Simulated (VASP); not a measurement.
Input of a VASP 6.6.1 run:

The input INCAR:

```
PREC     = Accurate       # precision mode
ENCUT    = 500            # plane-wave cutoff, eV
EDIFF    = 1E-7           # SCF threshold, eV
ISMEAR   = 1              # smearing method
SIGMA    = 0.05           # smearing width, eV
LREAL    = F              # projectors in reciprocal space
LASPH    = T              # aspherical terms in the spheres
NELM     = 120            # most SCF steps
ALGO     = Normal         # electronic algorithm
ISIF     = 3              # what is computed and relaxed
LWAVE    = F              # write WAVECAR
LCHARG   = F              # write CHGCAR
GGA      = PS             # functional
IBRION   = 2              # ionic algorithm
NSW      = 80             # ionic steps
EDIFFG   = -0.03          # ionic threshold
GGA_COMPAT= F            
NELMIN   = 4
```

KPOINTS

```
Automatic mesh
0
Gamma
  7 7 7
```

File POSCAR:

```
Pb
1.0
    1.9650000000      1.9650000000      1.9650000000
   -1.9650000000      1.9650000000      1.9650000000
   -1.9650000000     -1.9650000000      1.9650000000
Pb
1
Direct
    0.0000000000      0.0000000000      0.0000000000
```

Potentials or basis: VASP PAW PBE potentials, release 64 (Pb_d).

The run is started by

```sh
$ cat potpaw_PBE.64/Pb_d/POTCAR > POTCAR
$ mpirun -np 1 vasp_std > vasp.out
```

Question: Estimate the relaxed cell.

Answer: a = 3.372 Å, b = 3.372 Å, c = 3.372 Å, α = 70.53°, β = 109.47°, γ = 70.53°.

Question: What does it give for the space group after relaxing (to 0.1 Å)?

Answer: Im-3m (No. 229).

Final structure:
```
Pb
1.0
     1.94657    1.94657    1.94657
    -1.94657    1.94657    1.94657
    -1.94657   -1.94657    1.94657
Pb
1
Direct
  0.00000 0.00000 0.00000
```

The PBEsol cell relaxation behind this took 17 s on one MPI rank of Intel Xeon 8481C. The host was shared with other jobs.
